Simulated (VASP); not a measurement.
Set up this calculation in VASP 6.6.1, as the native input.

- Task: relaxation of cell and atoms
- Functional: PBE
- Potentials or basis: VASP PAW PBE potentials, release 64 (Rh_pv)
- Cutoff: 500 eV
- k mesh: 18 × 18 × 18
- Occupations: gaussian, width 0.1 eV
- Spin: no spin polarisation
- Dipole correction: no
- Further INCAR settings: ALGO = Normal; EDIFF = 1e-07; IBRION = 2; EDIFFG = -0.002; NSW = 100; ISIF = 3

The structure of Rh lies in POSCAR:

```
Rh
1.0
    0.0000000000      1.9168328422      1.9168328422
    1.9168328422      0.0000000000      1.9168328422
    1.9168328422      1.9168328422      0.0000000000
Rh
1
Direct
    0.0000000000      0.0000000000      0.0000000000
```

The input as run:

INCAR

```
  ALGO = Normal
  EDIFF = 1E-7
  EDIFFG = -0.002
  ENCUT = 500
  GGA = PE
  GGA_COMPAT = False
  IBRION = 2
  ISIF = 3
  ISMEAR = 0
  LASPH = True
  LCHARG = False
  LREAL = False
  LWAVE = False
  NELM = 120
  NELMIN = 4
  NSW = 100
  PREC = Accurate
  SIGMA = 0.1
```

KPOINTS

```
k-points
0
Gamma
  18 18 18
```

Potentials or basis: VASP PAW PBE potentials, release 64 (Rh_pv).

The run is started by

```bash
$ cat potpaw_PBE.64/Rh_pv/POTCAR > POTCAR
$ mpirun -np 1 vasp_std > vasp.out
```

Results of the run:

| Property | Result |
| --- | --- |
| Relaxed volume | 14.05 Å³/atom |
| Relaxed cell | a = 2.708 Å, b = 2.708 Å, c = 2.708 Å, α = 60.00°, β = 60.00°, γ = 60.00° |
| Space group after relaxing (to 0.1 Å) | Fm-3m (No. 225) |
| Energy gained by relaxing | 0.1 meV/atom |
| Ionic steps | 3 |
| Pressure after relaxing | 0.0 GPa |
| Band gap on the k mesh | zero (an odd number of electrons rules out a gap without spin polarisation) |

Wall time 33 s on 1 thread of Intel Xeon 8481C (shared host), peak memory 0.15 GiB.
